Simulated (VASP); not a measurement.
Set up this calculation in VASP 6.6.1, as the native input.

```yaml
Task: single point
Functional: LDA
Potentials_or_basis: VASP PAW LDA potentials, release 64 (Sn_d, Cl)
Cutoff: 500 eV
k_mesh: 2 × 2 × 2
Occupations: gaussian, width 0.01 eV
Spin: no spin polarisation
Dipole_correction: no
Further_INCAR_settings: ALGO = Normal; EDIFF = 1e-06; NBANDS = 21
```

The structure of SnCl2 lies in POSCAR:

```
SnCl2
1.0
    2.0039345236      1.1569721366      6.2438452305
   -2.0039345236      1.1569721366      6.2438452305
    0.0000000000     -2.3139442733      6.2438452305
Sn Cl
1 2
Direct
    0.0000828249      0.0000828249      0.0000828249
    0.4241129274      0.4241129274      0.4241129274
    0.2424709143      0.2424709143      0.2424709143
```

The input as run:

INCAR

```
ALGO = Normal
EDIFF = 1E-6
ENCUT = 500
GGA_COMPAT = F
ISIF = 2
ISMEAR = 0
LASPH = T
LCHARG = F
LREAL = F
LWAVE = F
NBANDS = 21
NELM = 120
PREC = Accurate
SIGMA = 0.01
```

KPOINTS

```
k-points
0
Gamma
  2 2 2
```

Potentials or basis: VASP PAW LDA potentials, release 64 (Sn_d, Cl).

The run is started by

```console
$ cat potpaw_LDA.64/Sn_d/POTCAR potpaw_LDA.64/Cl/POTCAR > POTCAR
$ mpirun -np 1 vasp_std > vasp.out
```

Results of the run:

The pressure is -1.6 GPa and the largest force is 0.469 eV/Å. The band gap on the k mesh is 2.53 eV, indirect (least direct gap 2.83 eV).

Caveat: the k points lie up to 0.92 Å⁻¹ apart; spin-orbit coupling is left out, which moves the levels of the heavy elements.

It took 11 s on 1 thread of Intel(R) Xeon(R) 6975P-C (Granite Rapids) (shared host), peak memory 0.25 GiB.
